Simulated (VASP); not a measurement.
Here is a VASP 6.6.1 calculation.

File POSCAR:

```
Sr4Ti3O10
1.0
    3.8975689301      0.0000000000      0.0000000000
    0.0000000000      3.8975689301      0.0000000000
    0.0000000000      0.0000000000     25.6927067902
Sr O Ti
4 10 3
Direct
    0.0000000000      0.0000000000      0.2800420809
    0.0000000000      0.0000000000      0.4256585686
    0.0000000000      0.0000000000      0.5743413847
    0.0000000000      0.0000000000      0.7199579295
    0.5000000000      0.5000000000      0.2718941082
    0.0000000000      0.5000000000      0.3478800381
    0.5000000000      0.0000000000      0.3478800381
    0.5000000000      0.5000000000      0.4241199144
    0.0000000000      0.5000000000      0.4999999865
    0.5000000000      0.0000000000      0.4999999865
    0.5000000000      0.5000000000      0.5758800563
    0.0000000000      0.5000000000      0.6521199928
    0.5000000000      0.0000000000      0.6521199928
    0.5000000000      0.5000000000      0.7281059624
    0.5000000000      0.5000000000      0.3461798840
    0.5000000000      0.5000000000      0.4999999880
    0.5000000000      0.5000000000      0.6538200882
```

Contents of INCAR.step1:

```
SYSTEM = Sr4Ti3O10
PREC     = Accurate       ! precision mode
ENCUT    = 580            ! plane-wave cutoff, eV
ISMEAR   = 0              ! smearing method
SIGMA    = 0.03           ! smearing width, eV
LREAL    = .FALSE.        ! projectors in reciprocal space
LASPH    = .TRUE.         ! aspherical terms in the spheres
NELM     = 120            ! most SCF steps
LDIPOL   = .TRUE.       
IDIPOL   = 3            
DIPOL    = 0.5 0.5 0.500
NBANDS   = 82             ! bands
GGA      = PE             ! functional
ALGO     = Normal         ! electronic algorithm
EDIFF    = 1E-5           ! SCF threshold, eV
LWAVE    = .TRUE.         ! write WAVECAR
LCHARG   = .FALSE.        ! write CHGCAR
GGA_COMPAT= .FALSE.      
NELMDL   = -8
```

File INCAR.step2:

```
SYSTEM = Sr4Ti3O10
PREC     = Accurate       ! precision mode
ENCUT    = 580            ! plane-wave cutoff, eV
EDIFF    = 1E-6           ! SCF threshold, eV
ISMEAR   = 0              ! smearing method
SIGMA    = 0.03           ! smearing width, eV
LREAL    = .FALSE.        ! projectors in reciprocal space
LASPH    = .TRUE.         ! aspherical terms in the spheres
NELM     = 120            ! most SCF steps
ALGO     = Normal         ! electronic algorithm
ISIF     = 2              ! what is computed and relaxed
LWAVE    = .FALSE.        ! write WAVECAR
LCHARG   = .FALSE.        ! write CHGCAR
LDIPOL   = .TRUE.       
IDIPOL   = 3            
DIPOL    = 0.5 0.5 0.500
METAGGA  = R2SCAN         ! meta-GGA
LMIXTAU  = .TRUE.       
LUSE_VDW = .TRUE.       
IVDW_NL  = 2            
BPARAM   = 11.95        
CPARAM   = 0.0093       
NBANDS   = 82             ! bands
ISTART   = 1            
GGA_COMPAT= .FALSE.
```

File KPOINTS:

```
Automatic mesh
0
G
  5 5 1
  0 0 0
```

Potentials or basis: VASP PAW PBE potentials, release 64 (Sr_sv, O, Ti_sv).

The run is started by

```bash
$ cat potpaw_PBE.64/Sr_sv/POTCAR potpaw_PBE.64/O/POTCAR potpaw_PBE.64/Ti_sv/POTCAR > POTCAR
$ cp INCAR.step1 INCAR
$ mpirun -np 1 vasp_std > vasp.out
$ cp INCAR.step2 INCAR
$ mpirun -np 1 vasp_std > vasp.out
```

(1) What does it give for the band gap on the k mesh?

(2) Estimate the largest force.

Results:

(1) 2.37 eV (least direct gap 2.60 eV).

(2) 0.102 eV/Å.

Caveat: the PAW data sets were made with another functional, which shifts forces and pressure a little.

The VASP run behind this (17 atoms in its input) took 54 min of wall time on one MPI rank of AMD EPYC 9755. The host was shared with other jobs.
